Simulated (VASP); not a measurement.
# BiO (R3m) in VASP: further runs

BiO is run at these levels: LDA, BLYP, PBE, PBE+D3(BJ); tasks: single point.

Everything below comes from runs of VASP 6.6.1. Logs are shortened: lines on timing, memory, paths and dates and some standing lists are left out, and cuts for length are marked.

**1. The cell of the first run**

Symmetry: R3m, No. 160, trigonal system. The conventional cell has a = 4.000 Å, b = 4.000 Å, c = 9.367 Å, α = 90.00°, β = 90.00°, γ = 120.00°. Bi (site symmetry 3m) has 4 O at 2.41 to 2.44 Å within 3.2 Å. Within 3.2 Å of O (site symmetry 3m) lie 4 Bi at 2.41 to 2.44 Å.

**2. Single point, LDA**

Contents of INCAR:

```
SYSTEM = BiO
PREC = Accurate
ENCUT = 600
EDIFF = 1E-6
ISMEAR = 0
SIGMA = 0.1
LREAL = .False.
LASPH = .True.
NELM = 120
ALGO = Normal
ISIF = 2
LWAVE = .False.
LCHARG = .False.
NELECT = 21.1
ISYM = 0
NBANDS = 18
GGA_COMPAT = .False.
```

Contents of KPOINTS:

```
Automatic mesh
0
Gamma
  6 2 3
  0 0 0
```

Contents of POSCAR:

```
BiO
1.0
    1.9998985427      1.1546419620      3.1223286876
   -1.9998985427      1.1546419620      3.1223286876
    0.0000000000     -2.3092839240      3.1223286876
Bi O
1 1
Direct
    0.0072720000      0.0072720000      0.0072720000
    0.2677280000      0.2677280000      0.2677280000
```

Potentials or basis: VASP PAW LDA potentials, release 64 (Bi_d, O).

Started as:

```
$ cat potpaw_LDA.64/Bi_d/POTCAR potpaw_LDA.64/O/POTCAR > POTCAR
$ mpirun -np 1 vasp_std > vasp.out
```

OUTCAR:

```text
SYSTEM = BiO
   PREC = Accurate
   ENCUT = 600
   EDIFF = 1E-6
   ISMEAR = 0
   LREAL = .False.
   LASPH = .True.
   NELM = 120
   ISIF = 2
   NELECT = 21.1
   ISYM = 0

 ion  position               nearest neighbor table
   1  0.007  0.007  0.007-   2 2.41   2 2.41   2 2.41   2 2.44
   2  0.268  0.268  0.268-   1 2.41   1 2.41   1 2.41   1 2.44

IMPORTANT INFORMATION: All symmetrisations will be switched off!
NOSYMM: (Re-)initialisation of all symmetry stuff for point group C_1.

----------------------------------------------------------------------------------------

                                     Primitive cell

  volume of cell :      43.2599

  direct lattice vectors                    reciprocal lattice vectors
     1.999898543  1.154641962  3.122328688     0.250012683  0.144344890  0.106757925
    -1.999898543  1.154641962  3.122328688    -0.250012683  0.144344890  0.106757925
     0.000000000 -2.309283924  3.122328688     0.000000000 -0.288689779  0.106757925

  length of vectors
     3.883520140  3.883520140  3.883520140     0.307797082  0.307797082  0.307797082

  position of ions in fractional coordinates (direct lattice)
     0.007272000  0.007272000  0.007272000
     0.267728000  0.267728000  0.267728000

  ion indices of the primitive-cell ions
   primitive index   ion index
                 1           1
                 2           2

----------------------------------------------------------------------------------------

 KPOINTS: Automatic mesh

Automatic generation of k-mesh.
 Grid dimensions read from file:
 generate k-points for:    6    2    3

 Generating k-lattice:

  Cartesian coordinates                     Fractional coordinates (reciprocal lattice)
     0.041668780  0.024057482  0.017792988     0.166666667  0.000000000 -0.000000000
    -0.125006341  0.072172445  0.053378963     0.000000000  0.500000000  0.000000000
     0.000000000 -0.096229926  0.035585975    -0.000000000 -0.000000000  0.333333333

  Length of vectors
     0.051299514  0.153898541  0.102599027

  Shift w.r.t. Gamma in fractional coordinates (k-lattice)
     0.000000000  0.000000000  0.000000000

 -----------------------------------------------------------------------------
|                                                                             |
|           W    W    AA    RRRRR   N    N  II  N    N   GGGG   !!!           |
|           W    W   A  A   R    R  NN   N  II  NN   N  G    G  !!!           |
|           W    W  A    A  R    R  N N  N  II  N N  N  G       !!!           |
|           W WW W  AAAAAA  RRRRR   N  N N  II  N  N N  G  GGG   !            |
|           WW  WW  A    A  R   R   N   NN  II  N   NN  G    G                |
|           W    W  A    A  R    R  N    N  II  N    N   GGGG   !!!           |
|                                                                             |
|     Your reciprocal lattice and k-lattice belong to different lattice       |
|     classes:                                                                |
|                                                                             |
|        The reciprocal lattice is rhombohedral (trigonal),                   |
|        whereas your k-lattice is triclinic.                                 |
|                                                                             |
|     Results are often still useful ...                                      |
|                                                                             |
 -----------------------------------------------------------------------------

 WARNING: IBZKPT: internal override: KBLOWUP is changed to .FALSE.
      ... skipping the blow-up phase ...

 Subroutine IBZKPT returns following result:
 ===========================================

 Found     20 irreducible k-points:

 Following reciprocal coordinates:
            Coordinates               Weight
  0.000000  0.000000  0.000000      1.000000
  0.166667 -0.000000  0.000000      2.000000
  0.333333 -0.000000  0.000000      2.000000
  0.500000 -0.000000  0.000000      1.000000
 -0.000000  0.500000  0.000000      1.000000
  0.166667  0.500000 -0.000000      2.000000
[... 12 lines left out ...]
 -0.333333  0.500000  0.333333      2.000000
 -0.166667  0.500000  0.333333      2.000000
   k-points           NKPTS =     20   k-points in BZ     NKDIM =     20   number of bands    NBANDS=     18
   number of dos      NEDOS =    301   number of ions     NIONS =      2
   total plane-waves  NPLWV =  32768
   dimension x,y,z NGX =    32 NGY =   32 NGZ =   32
   dimension x,y,z NGXF=    64 NGYF=   64 NGZF=   64
   ions per type =               1   1
   NGX,Y,Z   is equivalent  to a cutoff of  13.70, 13.70, 13.70 a.u.
   NGXF,Y,Z  is equivalent  to a cutoff of  27.40, 27.40, 27.40 a.u.
 SYSTEM =  BiO
   PREC   = accura    normal or accurate (medium, high low for compatibility)
   ISTART =      0    job   : 0-new  1-cont  2-samecut
   ICHARG =      2    charge: 1-file 2-atom 10-const
   ISPIN  =      1    spin polarized calculation?
   LNONCOLLINEAR =      F non collinear calculations
   LSORBIT =      F    spin-orbit coupling
   LASPH  =      T    aspherical Exc in radial PAW
   ENCUT  =  600.0 eV  44.10 Ry    6.64 a.u.   7.76  7.76  7.76*2*pi/ulx,y,z
   NELM   =    120;   NELMIN=  2; NELMDL= -5     # of ELM steps
   EDIFF  = 0.1E-05   stopping-criterion for ELM
   LREAL  =      F    real-space projection
   EDIFFG = 0.1E-04   stopping-criterion for IOM
   NSW    =      0    number of steps for IOM
   IBRION =     -1    ionic relax: 0-MD 1-quasi-New 2-CG
   NFREE  =      0    steps in history (QN), initial steepest desc. (CG)
   ISIF   =      2    stress and relaxation
   ISYM   =      0    0-nonsym 1-usesym 2-fastsym
   POTIM  = 0.5000    time-step for ionic-motion
   TEBEG  =    0.0;   TEEND  =   0.0 temperature during run
   PSTRESS=    0.0 pullay stress
   NELECT =      21.1000    total number of electrons
   NUPDOWN=      -1.0000    fix difference up-down
   EMIN   =  10.00;   EMAX   =-10.00  energy-range for DOS
   EFERMI =   0.00;   METHOD = LEGACY
   ISMEAR =     0;   SIGMA  =   0.10  broadening in eV -4-tet -1-fermi 0-gaus
   EFERMI_NEDOS =   21; number of points for ismear=-14 and -15
   IALGO  =     38    algorithm
   IMIX   =      4    mixing-type and parameters
     AMIX     =   0.40;   BMIX     =  1.00
     AMIX_MAG =   1.60;   BMIX_MAG =  1.00
  volume/ion in A,a.u.               =      21.63       145.97
  Fermi-wavevector in a.u.,A,eV,Ry     =   1.288667  2.435227 22.594675  1.660662
  Thomas-Fermi vector in A             =   2.420606
   LORBIT       =      0    0 simple, 1 ext, 2 COOP (PROOUT), +10 PAW based schemes
   GGA     = CA    functional components
   LHFCALC =     F    Hartree Fock is set to
   AEXX    =    0.0000 exact exchange contribution
   IVDW    =     0    specifies the selected vdW correction
   LEPSILON=     F    determine dielectric tensor
   LRPA    =     F    only Hartree local field effects (RPA)
 non-spin polarized calculation
 Gauss-broadening in eV      SIGMA  =   0.10
  energy-cutoff  :      600.00
  volume of cell :       43.26
 maximum number of plane-waves:      1458
   NGX = 15   NGY = 15   NGZ = 15

 number of electron      21.0999999 magnetization

 Free energy of the ion-electron system (eV)
  ---------------------------------------------------
  ext. energy  EPLUGINS =         0.00000000
  ---------------------------------------------------
  free energy    TOTEN  =       -10.88359748 eV

  energy without entropy =      -10.87483123  energy(sigma->0) =      -10.87921436

 E-fermi :   6.4381     XC(G=0): -10.2012

 val. band max:        6.3586187636   @ k =   0.1667   0.5000  -0.0000
 cond. band min:       6.5116195023   @ k =   0.5000   0.5000   0.3333
 fundamental gap:      0.1530007387
 Fermi energy:         6.4381040171

 k-point     1 :       0.0000    0.0000    0.0000
  band No.  band energies     occupation
      1     -17.4313      2.00000
      2     -17.4066      2.00000
      3     -17.3910      2.00000
      4     -17.3667      2.00000
      5     -17.3340      2.00000
      6     -13.0475      2.00000
[... 10 lines left out ...]
     17      16.6361      0.00000
     18      18.2390      0.00000

 k-point     2 :       0.1667   -0.0000    0.0000
  band No.  band energies     occupation
      1     -17.4415      2.00000
      2     -17.4016      2.00000
      3     -17.3894      2.00000
      4     -17.3613      2.00000
      5     -17.3354      2.00000
      6     -12.8828      2.00000
[... 10 lines left out ...]
     17      16.0742      0.00000
     18      19.2781      0.00000

 k-point     3 :       0.3333   -0.0000    0.0000
  band No.  band energies     occupation
      1     -17.4697      2.00000
      2     -17.3923      2.00000
      3     -17.3879      2.00000
      4     -17.3444      2.00000
      5     -17.3337      2.00000
      6     -12.5172      2.00000
[... 10 lines left out ...]
     17      16.7468      0.00000
     18      19.9901      0.00000

 k-point     4 :       0.5000   -0.0000    0.0000
  band No.  band energies     occupation
      1     -17.4847      2.00000
      2     -17.3947      2.00000
      3     -17.3827      2.00000
      4     -17.3382      2.00000
      5     -17.3268      2.00000
      6     -12.3112      2.00000
[... 10 lines left out ...]
     17      16.6127      0.00000
     18      19.8920      0.00000

 k-point     5 :      -0.0000    0.5000    0.0000
  band No.  band energies     occupation
      1     -17.4739      2.00000
      2     -17.4063      2.00000
      3     -17.3811      2.00000
      4     -17.3591      2.00000
      5     -17.3084      2.00000
      6     -12.3132      2.00000
[... 10 lines left out ...]
     17      16.6351      0.00000
     18      19.9005      0.00000

 k-point     6 :       0.1667    0.5000   -0.0000
  band No.  band energies     occupation
      1     -17.4690      2.00000
      2     -17.4046      2.00000
      3     -17.3796      2.00000
      4     -17.3652      2.00000
      5     -17.3094      2.00000
      6     -12.2542      2.00000
[... 10 lines left out ...]
     17      17.8014      0.00000
     18      19.6976      0.00000

 k-point     7 :       0.3333    0.5000   -0.0000
  band No.  band energies     occupation
      1     -17.4862      2.00000
      2     -17.4092      2.00000
      3     -17.3759      2.00000
      4     -17.3435      2.00000
      5     -17.3098      2.00000
      6     -12.1297      2.00000
[... 10 lines left out ...]
     17      18.9758      0.00000
     18      20.3974      0.00000

 k-point     8 :       0.5000    0.5000    0.0000
  band No.  band energies     occupation
      1     -17.5044      2.00000
      2     -17.4133      2.00000
      3     -17.3656      2.00000
      4     -17.3300      2.00000
      5     -17.3089      2.00000
      6     -12.0636      2.00000
[... 10 lines left out ...]
     17      20.2943      0.00000
     18      20.4024      0.00000
[... 145 lines left out ...]
     17      18.9736      0.00000
     18      20.3936      0.00000

 k-point    16 :       0.1667    0.5000    0.3333
  band No.  band energies     occupation
      1     -17.4813      2.00000
      2     -17.3976      2.00000
      3     -17.3922      2.00000
      4     -17.3400      2.00000
      5     -17.3171      2.00000
      6     -12.2496      2.00000
[... 10 lines left out ...]
     17      18.9002      0.00000
     18      20.0409      0.00000

 k-point    17 :       0.3333    0.5000    0.3333
  band No.  band energies     occupation
      1     -17.4699      2.00000
      2     -17.4024      2.00000
      3     -17.3889      2.00000
      4     -17.3541      2.00000
      5     -17.3160      2.00000
      6     -12.2920      2.00000
[... 10 lines left out ...]
     17      18.2486      0.00000
     18      19.8811      0.00000

 k-point    18 :       0.5000    0.5000    0.3333
  band No.  band energies     occupation
      1     -17.4708      2.00000
      2     -17.4106      2.00000
      3     -17.3851      2.00000
      4     -17.3512      2.00000
      5     -17.3132      2.00000
      6     -12.2198      2.00000
[... 10 lines left out ...]
     17      17.9225      0.00000
     18      19.7974      0.00000

 k-point    19 :      -0.3333    0.5000    0.3333
  band No.  band energies     occupation
      1     -17.4763      2.00000
      2     -17.4032      2.00000
      3     -17.3794      2.00000
      4     -17.3536      2.00000
      5     -17.3156      2.00000
      6     -12.1012      2.00000
[... 10 lines left out ...]
     17      18.7777      0.00000
     18      19.8069      0.00000

 k-point    20 :      -0.1667    0.5000    0.3333
  band No.  band energies     occupation
      1     -17.4959      2.00000
      2     -17.4032      2.00000
      3     -17.3664      2.00000
      4     -17.3416      2.00000
      5     -17.3177      2.00000
      6     -12.0533      2.00000
[... 10 lines left out ...]
     17      18.9755      0.00000
     18      21.0305      0.00000

------------------------ aborting loop because EDIFF is reached ----------------------------------------

  FORCE on cell =-STRESS in cart. coord.  units (eV):
  Direction    XX          YY          ZZ          XY          YZ          ZX
  --------------------------------------------------------------------------------------
  -------------------------------------------------------------------------------------
  Total       -0.2247173      0.0551870     -1.0017845      0.4119488      0.1878144      0.1423937
  in kB       -8.3226571      2.0439104    -37.1022053     15.2569843      6.9559164      5.2737079
  external PRESSURE =     -14.4603174 kB  Pullay stress =       0.0000000 kB

 VOLUME and BASIS-vectors are now :
 -----------------------------------------------------------------------------
  energy-cutoff  :      600.00
  volume of cell :       43.26
      direct lattice vectors                 reciprocal lattice vectors
     1.999898543  1.154641962  3.122328688     0.250012683  0.144344890  0.106757925
    -1.999898543  1.154641962  3.122328688    -0.250012683  0.144344890  0.106757925
     0.000000000 -2.309283924  3.122328688     0.000000000 -0.288689779  0.106757925

 POSITION                                       TOTAL-FORCE (eV/Angst)
 -----------------------------------------------------------------------------------
      0.00000      0.00000      0.06812        -0.109515     -0.071216      0.036528
      0.00000      0.00000      2.50780         0.109515      0.071216     -0.036528
 -----------------------------------------------------------------------------------
    total drift:                                0.000134      0.000059     -0.000392

  FREE ENERGIE OF THE ION-ELECTRON SYSTEM (eV)
  ---------------------------------------------------
  free  energy   TOTEN  =       -10.8835974771 eV

  energy  without entropy=      -10.8748312335  energy(sigma->0) =      -10.87921436
```

Wall time 11 s (1 thread of Intel Xeon Platinum 8259CL at 2.50GHz (Skylake/Cascade Lake), shared host); peak memory 0.15 GiB.

Results:

```
Free energy   : -10.8836 eV
Largest force : 0.136 eV/Å
```

Forces on the atoms (eV/Å):
```
Bi  -0.110 -0.071  0.037
O    0.110  0.071 -0.037
```

Levels at points of the mesh, in eV from the Fermi level:
| k point | band 8 | band 9 | band 10 | band 11 | band 12 | band 13 |
| --- | --- | --- | --- | --- | --- | --- |
| (0.00, 0.00, 0.00) | -4.48 | -4.47 | -4.23 | 1.89 | 1.94 | 2.25 |
| (0.50, 0.00, 0.00) | -5.01 | -4.78 | -4.71 | 0.09 | 2.35 | 2.67 |
| (0.00, 0.50, 0.00) | -5.01 | -4.81 | -4.70 | 0.12 | 2.36 | 2.63 |
| (0.50, 0.50, 0.00) | -5.87 | -5.60 | -2.85 | -2.09 | 3.04 | 3.07 |

Caveat: the k points lie up to 0.84 Å⁻¹ apart, too coarse for converged energies, forces and pressures; the cell carries a net charge on a neutralising background, which shifts energy and pressure; the cell is charged against a uniform background, so pressure and absolute levels hang on convention; spin-orbit coupling is left out, which moves the levels of the heavy elements; an odd number of electrons without spin polarisation forces a metal; a magnetic or distorted state may lie lower.

**3. Single point, BLYP, collinear spin**

Contents of INCAR:

```
AGGAC = 1.0
AGGAX = 1.0
ALDAC = 0.0
ALDAX = 1.0
ALGO = Normal
EDIFF = 1E-6
ENCUT = 600
GGA = B5
GGA_COMPAT = F
ISIF = 2
ISMEAR = 0
ISPIN = 2
LASPH = T
LCHARG = F
LORBIT = 11
LREAL = F
LWAVE = F
MAGMOM = 0.04 0.09
NBANDS = 22
NELM = 200
PREC = Accurate
SIGMA = 0.1
```

Contents of KPOINTS:

```
k-points
0
Gamma
  3 3 3
```

POSCAR is that of step 2.

Potentials or basis: VASP PAW PBE potentials, release 64 (Bi_d, O).

Started as:

```
$ cat potpaw_PBE.64/Bi_d/POTCAR potpaw_PBE.64/O/POTCAR > POTCAR
$ mpirun -np 1 vasp_std > vasp.out
```

It took 26 s on 1 thread of Intel Xeon Platinum 8259CL at 2.50GHz (Skylake/Cascade Lake), shared host; peak memory 0.2 GiB.

Results (log left out):

| Item | Value |
| --- | --- |
| Free energy | -9.1214 eV |
| Pressure | 3.7 GPa |
| Largest force | 0.012 eV/Å |
| Net moment | 0.28 μB per cell |
| Site moments | Bi +0.08; O +0.07 μB |
| Valence electrons inside the program's atomic spheres | Bi 12.59; O 4.90 |

Forces in eV/Å, atoms in the order of the input:
```
Bi   0.000  0.000 -0.012
O    0.000  0.000  0.012
```

Stress tensor (GPa, compression positive):
```
4.03 0.00 0.00
0.00 4.03 0.00
0.00 0.00 2.91
```

Levels at points of the mesh, in eV from the Fermi level:
Spin up:
| k point | band 8 | band 9 | band 10 | band 11 | band 12 | band 13 |
| --- | --- | --- | --- | --- | --- | --- |
| (0.00, 0.00, 0.00) | -4.48 | -4.48 | -4.26 | 2.02 | 2.02 | 2.31 |
Spin down:
```tsv
k point	band 8	band 9	band 10	band 11	band 12	band 13
(0.00, 0.00, 0.00)	-4.38	-4.38	-4.11	2.11	2.11	2.41
```

Caveat: the k points lie up to 0.64 Å⁻¹ apart; a moment this small can come from the mesh or the smearing; the PAW data sets were made with another functional, which shifts forces and pressure a little; spin-orbit coupling is left out, which moves the levels of the heavy elements.

**4. Single point, PBE**

This run uses another cell than the first one, of 15.79 Å³/atom.

Contents of INCAR:

```
PREC = Accurate
ENCUT = 600
EDIFF = 1E-6
ISMEAR = 0
SIGMA = 0.1
LREAL = F
LASPH = T
NELM = 120
ALGO = Normal
ISIF = 2
LWAVE = F
LCHARG = T
GGA = PE
LELF = T
LVHAR = T
NBANDS = 18
GGA_COMPAT = F
```

Contents of KPOINTS:

```
regular mesh
0
Gamma
  6 6 6
```

Contents of POSCAR:

```
BiO
1.0
    1.8007313159      1.0396527100      2.8113801407
   -1.8007313159      1.0396527100      2.8113801407
    0.0000000000     -2.0793054200      2.8113801407
Bi O
1 1
Direct
    0.0072720000      0.0072720000      0.0072720000
    0.2677280000      0.2677280000      0.2677280000
```

Started as:

```
$ cat potpaw_PBE.64/Bi_d/POTCAR potpaw_PBE.64/O/POTCAR > POTCAR
$ mpirun -np 1 vasp_std > vasp.out
```

Wall time 18 s (1 thread of Intel Xeon Platinum 8259CL at 2.50GHz (Skylake/Cascade Lake), shared host); peak memory 0.16 GiB.

It converged, with:

```
Free energy            : -8.4579 eV
Pressure               : 50.9 GPa
Largest force          : 0.187 eV/Å
Band gap on the k mesh : zero (an odd number of electrons rules out a gap without spin polarisation)
```

Forces in eV/Å, atoms in the order of the input:
```
Bi   0.000  0.000 -0.187
O    0.000  0.000  0.187
```

Stress tensor (GPa, compression positive):
```
52.80  0.00  0.00
 0.00 52.80  0.00
 0.00  0.00 47.03
```

Levels at points of the mesh, in eV from the Fermi level:
```
           k point  band 8  band 9  band 10  band 11  band 12  band 13
(0.00, 0.00, 0.00)   -5.74   -5.74    -5.48     3.09     3.09     3.75
(0.50, 0.00, 0.00)   -6.54   -6.19    -5.06     0.25     3.66     4.02
(0.50, 0.50, 0.00)   -7.79   -7.44    -3.00    -2.12     4.00     4.62
(0.50, 0.50, 0.50)   -6.52   -6.52    -5.70     0.54     3.23     3.23
```

Caveat: the stress differs along the axes, from 47 to 53 GPa; spin-orbit coupling is left out, which moves the levels of the heavy elements; an odd number of electrons without spin polarisation forces a metal; a magnetic or distorted state may lie lower.

(Continued in part 2 of 2.)

The gap in the log of VASP goes by the Fermi energy; the results here count the filled bands.